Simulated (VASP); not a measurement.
La3Mg:

```
La Mg
1.0
    -2.52641    2.52641    5.22940
     2.52641   -2.52641    5.22940
     2.52641    2.52641   -5.22940
La Mg
3 1
Direct
  0.50000 0.50000 0.00000
  0.25000 0.75000 0.50000
  0.75000 0.25000 0.50000
  0.00000 0.00000 0.00000
```

| Property | Result |
| --- | --- |
| Program | VASP 6.6.1 |
| Task | relaxation of cell and atoms |
| Functional | LDA |
| Potentials or basis | VASP PAW LDA potentials, release 64 (La, Mg) |
| Cutoff | 600 eV |
| k mesh | 10 × 10 × 10 |
| Occupations | fermi-dirac, width 0.08 eV |
| Spin | no spin polarisation |

At the start: pressure -3.3 GPa; volume 33.38 Å³/atom.

Q: How do energy, volume and symmetry change on relaxing?

A: Over 17 steps the energy falls by 40.8 meV/atom and the volume is 29.82 Å³/atom (-10.7 %); space group I4/mmm (No. 139, to 0.1 Å) before and after.

The path:
```
step  energy change (eV)  largest force (eV/Å)  pressure (GPa)  volume (Å³)
   1              0.0000                0.0000           -3.35       133.51
   2             -0.1603                0.0000           -0.38       120.48
   3             -0.1616                0.0000            0.06       119.18
   4             -0.1616                0.0000           -0.06       119.46
   5             -0.1625                0.0000           -0.06       119.43
   6             -0.1630                0.0000           -0.04       119.41
   7             -0.1633                0.0000           -0.02       119.35
   8             -0.1633                0.0000           -0.04       119.37
   9             -0.1633                0.0000           -0.05       119.37
  10             -0.1633                0.0000           -0.04       119.36
  11             -0.1633                0.0000           -0.06       119.36
  12             -0.1633                0.0000           -0.05       119.37
  13             -0.1633                0.0000            0.05       119.14
  14             -0.1633                0.0000            0.00       119.23
  15             -0.1633                0.0000            0.02       119.23
  16             -0.1633                0.0000           -0.03       119.30
  17             -0.1633                0.0000           -0.01       119.26
```

Final structure:
```
CELL_PARAMETERS angstrom
-2.44741 2.44741 4.97764
2.44741 -2.44741 4.97764
2.44741 2.44741 -4.97764
ATOMIC_POSITIONS crystal
La 0.50000 0.50000 0.00000
La 0.25000 0.75000 0.50000
La 0.75000 0.25000 0.50000
Mg 0.00000 0.00000 0.00000
```

Cost: the LDA cell relaxation behind this (4 atoms in its input) took 64 min of wall time on one MPI rank of Intel Xeon 6975P-C (Granite Rapids). The command was `mpirun -np 1 vasp_std > vasp.out`. The host was shared, so the time is rough.
